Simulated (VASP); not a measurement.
# Sc2Al (P6_3/mmc) in VASP: a series of runs, part 2 of 2

VASP 6.6.1.

### Step 4. Single point, r2SCAN (uniaxial strain along c: +2.0 %)

Input file POSCAR:

```
Sc2Al
1.0
    4.8635883816      0.0000000000      0.0000000000
   -2.4317941908      4.2119910921      0.0000000000
    0.0000000000      0.0000000000      6.2865902310
Sc Al
4 2
Direct
    0.0000000000      0.0000000000      0.0000000000
    0.0000000000      0.0000000000      0.5000000000
    0.3333333340      0.6666666660      0.7500000000
    0.6666666660      0.3333333340      0.2500000000
    0.3333333326      0.6666666674      0.2500000000
    0.6666666674      0.3333333326      0.7500000000
```

Input file INCAR.step1:

```
  ALGO = Normal
  EDIFF = 1E-4
  ENCUT = 520
  GGA = PE
  ISMEAR = 0
  LASPH = T
  LCHARG = F
  LREAL = F
  LWAVE = T
  NBANDS = 34
  NELM = 100
  PREC = Accurate
  SIGMA = 0.1
```

Input file INCAR.step2:

```
  ALGO = Normal
  EDIFF = 1E-7
  ENCUT = 520
  ISIF = 2
  ISMEAR = 0
  ISTART = 1
  LASPH = T
  LCHARG = F
  LMIXTAU = T
  LREAL = F
  LWAVE = F
  METAGGA = R2SCAN
  NBANDS = 34
  NELM = 100
  PREC = Accurate
  SIGMA = 0.1
```

Input file KPOINTS:

```
k-points
0
Gamma
  12 12 6
```

Potentials or basis: VASP PAW PBE potentials, release 64 (Sc_sv, Al).

Launch:

```bash
> cat potpaw_PBE.64/Sc_sv/POTCAR potpaw_PBE.64/Al/POTCAR > POTCAR
> cp INCAR.step1 INCAR
> mpirun -np 1 vasp_std > vasp.out
> cp INCAR.step2 INCAR
> mpirun -np 1 vasp_std > vasp.out
```

OUTCAR:

```text
EDIFF = 1E-7
   ENCUT = 520
   ISIF = 2
   ISMEAR = 0
   ISTART = 1
   LASPH = T
   LREAL = F
   METAGGA = R2SCAN
   NELM = 100
   PREC = Accurate

 ion  position               nearest neighbor table
   1  0.000  0.000  0.000-   2 3.14   2 3.14   6 3.22   5 3.22   4 3.22   3 3.22   4 3.22   3 3.22
                             6 3.22   5 3.22   5 3.22   6 3.22   4 3.22   3 3.22
   2  0.000  0.000  0.500-   1 3.14   1 3.14   6 3.22   5 3.22   4 3.22   3 3.22   4 3.22   3 3.22
                             6 3.22   5 3.22   5 3.22   6 3.22   4 3.22   3 3.22
   3  0.333  0.667  0.750-   6 2.81   6 2.81   6 2.81   5 3.14   5 3.14   2 3.22   1 3.22   2 3.22
                             1 3.22   1 3.22   2 3.22
[... 1104 lines left out ...]
  Total        0.5257870      0.5257870     -1.8616005      0.0000000      0.0000000      0.0000000
  in kB        6.5412538      6.5412538    -23.1599526      0.0000000      0.0000000      0.0000000
  external PRESSURE =      -3.3591483 kB  Pullay stress =       0.0000000 kB

 VOLUME and BASIS-vectors are now :
 -----------------------------------------------------------------------------
  energy-cutoff  :      520.00
  volume of cell :      128.78
      direct lattice vectors                 reciprocal lattice vectors
     4.863588382  0.000000000  0.000000000     0.205609505  0.118708703  0.000000000
    -2.431794191  4.211991092  0.000000000     0.000000000  0.237417406  0.000000000
     0.000000000  0.000000000  6.286590231     0.000000000  0.000000000  0.159068742

 POSITION                                       TOTAL-FORCE (eV/Angst)
 -----------------------------------------------------------------------------------
      0.00000      0.00000      0.00000         0.000000      0.000000      0.000000
      0.00000      0.00000      3.14330         0.000000      0.000000      0.000000
      0.00000      2.80799      4.71494        -0.000000     -0.000000      0.000000
      2.43179      1.40400      1.57165         0.000000      0.000000      0.000000
     -0.00000      2.80799      1.57165         0.000000      0.000000      0.000000
      2.43179      1.40400      4.71494         0.000000     -0.000000      0.000000
 -----------------------------------------------------------------------------------
    total drift:                               -0.000003      0.000001     -0.000000

  FREE ENERGIE OF THE ION-ELECTRON SYSTEM (eV)
  ---------------------------------------------------
  free  energy   TOTEN  =       -61.2452659107 eV

  energy  without entropy=      -61.2104924529  energy(sigma->0) =      -61.22787918
```

OUTCAR.step1:

```text
EDIFF = 1E-4
   ENCUT = 520
   GGA = PE
   ISMEAR = 0
[... 1133 lines left out ...]
      0.00000      2.80799      4.71494        -0.000000      0.000000      0.000000
      2.43179      1.40400      1.57165         0.000000     -0.000000      0.000000
     -0.00000      2.80799      1.57165         0.000000     -0.000000      0.000000
      2.43179      1.40400      4.71494        -0.000000     -0.000000      0.000000
 -----------------------------------------------------------------------------------
    total drift:                               -0.000002      0.000001     -0.000000

  FREE ENERGIE OF THE ION-ELECTRON SYSTEM (eV)
  ---------------------------------------------------
  free  energy   TOTEN  =       -34.5813710285 eV

  energy  without entropy=      -34.5413571289  energy(sigma->0) =      -34.56136408
```

It took 12 min on 1 thread of Intel Xeon 6975P-C (Granite Rapids), shared host; peak memory 0.42 GiB.

What came out:

```
Free energy            : -61.2453 eV
Pressure               : -0.3 GPa
Band gap on the k mesh : zero (bands 25 and 26 overlap by 0.72 eV)
```

Stress tensor (GPa, compression positive):
```
 0.65  0.00  0.00
 0.00  0.65  0.00
 0.00  0.00 -2.32
```

Levels at points of the mesh, in eV from the Fermi level:
```
           k point  band 23  band 24  band 25  band 26  band 27  band 28
(0.00, 0.00, 0.00)    -0.78    -0.68    -0.39    -0.39    -0.02    -0.02
(0.50, 0.00, 0.00)    -1.16    -1.05    -0.78     0.22     0.47     1.04
(0.00, 0.00, 0.50)    -1.27    -1.27     0.11     0.11     0.11     0.11
(0.50, 0.00, 0.50)    -1.02    -1.02     0.18     0.18     0.57     0.57
```

Caveat: the cell differs from its parent crystal (uniaxial strain along c: +2.0 %); the PAW data sets were made with another functional, which shifts forces and pressure a little.

### Step 5. Single point, r2SCAN (uniaxial strain along c: +2.0 %, then relaxed in part)

Input file POSCAR:

```
Sc2Al
1.0
    4.8745321455      0.0000000000      0.0000000000
   -2.4372660727      4.2214686695      0.0000000000
    0.0000000000      0.0000000000      6.2865902310
Sc Al
4 2
Direct
    0.0000000000      0.0000000000      0.0000000000
    0.0000000000      0.0000000000      0.5000000000
    0.3333333355      0.6666666645      0.7500000000
    0.6666666645      0.3333333355      0.2500000000
    0.3333333320      0.6666666680      0.2500000000
    0.6666666680      0.3333333320      0.7500000000
```

Input file INCAR.step1:

```
SYSTEM = Sc2Al
PREC = Accurate
ENCUT = 520
ISMEAR = 0
SIGMA = 0.1
LREAL = .FALSE.
LASPH = .TRUE.
NELM = 60
NBANDS = 34
GGA = PE
ALGO = Normal
EDIFF = 1E-4
LWAVE = .TRUE.
LCHARG = .FALSE.
```

Input file INCAR.step2:

```
SYSTEM = Sc2Al
PREC = Accurate
ENCUT = 520
EDIFF = 1E-7
ISMEAR = 0
SIGMA = 0.1
LREAL = .FALSE.
LASPH = .TRUE.
NELM = 60
ALGO = Normal
ISIF = 2
LWAVE = .FALSE.
LCHARG = .FALSE.
METAGGA = R2SCAN
LMIXTAU = .TRUE.
NBANDS = 34
ISTART = 1
```

Input file KPOINTS:

```
Automatic mesh
0
G
  12 12 6
  0 0 0
```

Potentials or basis: VASP PAW PBE potentials, release 64 (Sc_sv, Al).

Launch:

```bash
> cat potpaw_PBE.64/Sc_sv/POTCAR potpaw_PBE.64/Al/POTCAR > POTCAR
> cp INCAR.step1 INCAR
> mpirun -np 1 vasp_std > vasp.out
> cp INCAR.step2 INCAR
> mpirun -np 1 vasp_std > vasp.out
```

OUTCAR:

```text
SYSTEM = Sc2Al
   PREC = Accurate
   ENCUT = 520
   EDIFF = 1E-7
   ISMEAR = 0
   LREAL = .FALSE.
   LASPH = .TRUE.
   NELM = 60
   ISIF = 2
   METAGGA = R2SCAN
   ISTART = 1

 ion  position               nearest neighbor table
   1  0.000  0.000  0.000-   2 3.14   2 3.14   6 3.22   5 3.22   3 3.22   4 3.22   4 3.22   3 3.22
                             6 3.22   5 3.22   6 3.22   5 3.22   4 3.22   3 3.22
   2  0.000  0.000  0.500-   1 3.14   1 3.14   6 3.22   5 3.22   3 3.22   4 3.22   4 3.22   3 3.22
                             6 3.22   5 3.22   6 3.22   5 3.22   4 3.22   3 3.22
   3  0.333  0.667  0.750-   6 2.81   6 2.81   6 2.81   5 3.14   5 3.14   2 3.22   1 3.22   2 3.22
                             1 3.22   1 3.22   2 3.22
   4  0.667  0.333  0.250-   5 2.81   5 2.81   5 2.81   6 3.14   6 3.14   1 3.22   2 3.22   1 3.22
                             2 3.22   1 3.22   2 3.22
   5  0.333  0.667  0.250-   4 2.81   4 2.81   4 2.81   3 3.14   3 3.14   1 3.22   2 3.22   2 3.22
                             1 3.22   2 3.22   1 3.22
   6  0.667  0.333  0.750-   3 2.81   3 2.81   3 2.81   4 3.14   4 3.14   1 3.22   2 3.22   1 3.22
                             2 3.22   1 3.22   2 3.22

  LATTYP: Found a hexagonal cell.
 ALAT       =     4.8745321455
 C/A-ratio  =     1.2896807413

  Lattice vectors:

 A1 = (   4.8745321455,   0.0000000000,   0.0000000000)
 A2 = (  -2.4372660727,   4.2214686695,   0.0000000000)
 A3 = (   0.0000000000,   0.0000000000,   6.2865902310)

Analysis of symmetry for initial positions (statically):
=====================================================================
 Subroutine PRICEL returns:
 Original cell was already a primitive cell.

 Routine SETGRP: Setting up the symmetry group for a
 hexagonal supercell.

 Subroutine GETGRP returns: Found 24 space group operations
 (whereof 12 operations were pure point group operations)
 out of a pool of 24 trial point group operations.

The static configuration has the point symmetry D_3d.
 The point group associated with its full space group is D_6h.
[... 138 lines left out ...]
   EFERMI_NEDOS =   21; number of points for ismear=-14 and -15
   IALGO  =     38    algorithm
   IMIX   =      4    mixing-type and parameters
     AMIX     =   0.40;   BMIX     =  1.00
     AMIX_MAG =   1.60;   BMIX_MAG =  1.00
  volume/ion in A,a.u.               =      21.56       145.50
  Fermi-wavevector in a.u.,A,eV,Ry     =   1.192507  2.253512 19.348478  1.422073
  Thomas-Fermi vector in A             =   2.328544
   LORBIT       =      0    0 simple, 1 ext, 2 COOP (PROOUT), +10 PAW based schemes
   METAGGA = R2SCAN    functional components
   LHFCALC =     F    Hartree Fock is set to
   AEXX    =    0.0000 exact exchange contribution
   IVDW    =     0    specifies the selected vdW correction
   LEPSILON=     F    determine dielectric tensor
   LRPA    =     F    only Hartree local field effects (RPA)
 non-spin polarized calculation
 Gauss-broadening in eV      SIGMA  =   0.10
  energy-cutoff  :      520.00
  volume of cell :      129.36
 maximum number of plane-waves:      3525
   NGX = 19   NGY = 19   NGZ = 23

 number of electron      49.9999992 magnetization

 Free energy of the ion-electron system (eV)
  ---------------------------------------------------
  ext. energy  EPLUGINS =         0.00000000
  ---------------------------------------------------
  free energy    TOTEN  =       -61.24694084 eV

  energy without entropy =      -61.21197847  energy(sigma->0) =      -61.22945965

 E-fermi :   4.8656     XC(G=0): -10.7260

 val. band max:        4.8629499289   @ k =   0.3333   0.0833   0.0000
 cond. band min:       4.8681307574   @ k =   0.0000   0.0000   0.1667
 fundamental gap:      0.0051808285
 Fermi energy:         4.8656484105

 k-point     1 :       0.0000    0.0000    0.0000
  band No.  band energies     occupation
      1     -46.8918      2.00000
      2     -46.8431      2.00000
      3     -46.8128      2.00000
      4     -46.7984      2.00000
      5     -24.6454      2.00000
      6     -24.6453      2.00000
[... 877 lines left out ...]
     33       6.9233      0.00000
     34       7.3476      0.00000

 [... further k-points ...]
[... 5 lines left out ...]
  --------------------------------------------------------------------------------------
  -------------------------------------------------------------------------------------
  Total        0.1576973      0.1576973     -1.9617003      0.0000000      0.0000000      0.0000000
  in kB        1.9530939      1.9530939    -24.2958210      0.0000000      0.0000000      0.0000000
  external PRESSURE =      -6.7965444 kB  Pullay stress =       0.0000000 kB

 VOLUME and BASIS-vectors are now :
 -----------------------------------------------------------------------------
  energy-cutoff  :      520.00
  volume of cell :      129.36
      direct lattice vectors                 reciprocal lattice vectors
     4.874532145  0.000000000  0.000000000     0.205147893  0.118442191  0.000000000
    -2.437266073  4.221468670  0.000000000     0.000000000  0.236884383  0.000000000
     0.000000000  0.000000000  6.286590231     0.000000000  0.000000000  0.159068742

 POSITION                                       TOTAL-FORCE (eV/Angst)
 -----------------------------------------------------------------------------------
      0.00000      0.00000      0.00000        -0.000000     -0.000000      0.000000
      0.00000      0.00000      3.14330        -0.000000     -0.000000      0.000000
      0.00000      2.81431      4.71494         0.000000      0.000000      0.000000
      2.43727      1.40716      1.57165        -0.000000     -0.000000      0.000000
     -0.00000      2.81431      1.57165        -0.000000     -0.000000      0.000000
      2.43727      1.40716      4.71494        -0.000000     -0.000000      0.000000
 -----------------------------------------------------------------------------------
    total drift:                                0.000006     -0.000004      0.000005

  FREE ENERGIE OF THE ION-ELECTRON SYSTEM (eV)
  ---------------------------------------------------
  free  energy   TOTEN  =       -61.2469408364 eV

  energy  without entropy=      -61.2119784679  energy(sigma->0) =      -61.22945965
```

OUTCAR.step1:

```text
SYSTEM = Sc2Al
   PREC = Accurate
   ENCUT = 520
   ISMEAR = 0
   LREAL = .FALSE.
   LASPH = .TRUE.
[... 1133 lines left out ...]
      2.43727      1.40716      1.57165         0.000000     -0.000000      0.000000
     -0.00000      2.81431      1.57165        -0.000000     -0.000000      0.000000
      2.43727      1.40716      4.71494        -0.000000     -0.000000      0.000000
 -----------------------------------------------------------------------------------
    total drift:                                0.000006     -0.000004      0.000005

  FREE ENERGIE OF THE ION-ELECTRON SYSTEM (eV)
  ---------------------------------------------------
  free  energy   TOTEN  =       -34.5839456133 eV

  energy  without entropy=      -34.5439090629  energy(sigma->0) =      -34.56392734
```

OSZICAR.step1:

```text
N       E                     dE             d eps       ncg     rms          rms(c)
DAV:   1     0.850240297173E+03    0.85024E+03   -0.21260E+04  5224   0.147E+03
DAV:   2     0.362441947582E+02   -0.81400E+03   -0.80001E+03  7520   0.663E+02
DAV:   3    -0.359577806324E+02   -0.72202E+02   -0.69445E+02  8814   0.242E+02
DAV:   4    -0.392219862279E+02   -0.32642E+01   -0.31537E+01  8488   0.475E+01
DAV:   5    -0.393261877226E+02   -0.10420E+00   -0.10145E+00  8512   0.974E+00    0.127E+01
DAV:   6    -0.348309362895E+02    0.44953E+01   -0.16592E+01  7374   0.291E+01    0.360E+00
DAV:   7    -0.346466357307E+02    0.18430E+00   -0.14080E+00  8320   0.917E+00    0.166E+00
DAV:   8    -0.346088383712E+02    0.37797E-01   -0.25658E-01  7878   0.502E+00    0.105E+00
DAV:   9    -0.345853524566E+02    0.23486E-01   -0.65785E-02  8472   0.203E+00    0.327E-01
DAV:  10    -0.345842001743E+02    0.11523E-02   -0.15733E-02  7664   0.101E+00    0.166E-01
DAV:  11    -0.345839482234E+02    0.25195E-03   -0.23739E-03  7998   0.440E-01    0.402E-02
DAV:  12    -0.345839456133E+02    0.26101E-05   -0.80620E-05  4832   0.120E-01
   1 F= -.34583946E+02 E0= -.34563927E+02  d E =-.400366E-01
```

It took 12 min on 1 thread of Intel Xeon 6975P-C (Granite Rapids), shared host; peak memory 0.44 GiB.

Results:

* Free energy: -61.2469 eV
* Pressure: -0.7 GPa
* Band gap on the k mesh: zero (bands 25 and 26 overlap by 0.72 eV)

Caveat: the cell differs from its parent crystal (uniaxial strain along c: +2.0 %, then relaxed in part); the PAW data sets were made with another functional, which shifts forces and pressure a little.

### Step 6. Overview

```csv
cell,gap on the mesh (eV),pressure (GPa)
"a = 4.888, b = 4.888, c = 6.163 Å, angles 90.0, 90.0, 120.0°, 6 atoms",none,0.2
"a = 4.864, b = 4.864, c = 6.287 Å, angles 90.0, 90.0, 120.0°, 6 atoms",none,-0.3
"a = 4.875, b = 4.875, c = 6.287 Å, angles 90.0, 90.0, 120.0°, 6 atoms",none,-0.7
```

Alike in all rows: task single point; level r2SCAN; potentials or basis VASP PAW PBE potentials, release 64 (Sc_sv, Al); no spin polarisation; k mesh 12 × 12 × 6; cutoff (eV) 520; smearing gaussian 0.1 eV.

Caveats: the PAW data sets were made with another functional, which shifts forces and pressure a little.

Absolute energies hang on the potentials; compare differences alone.
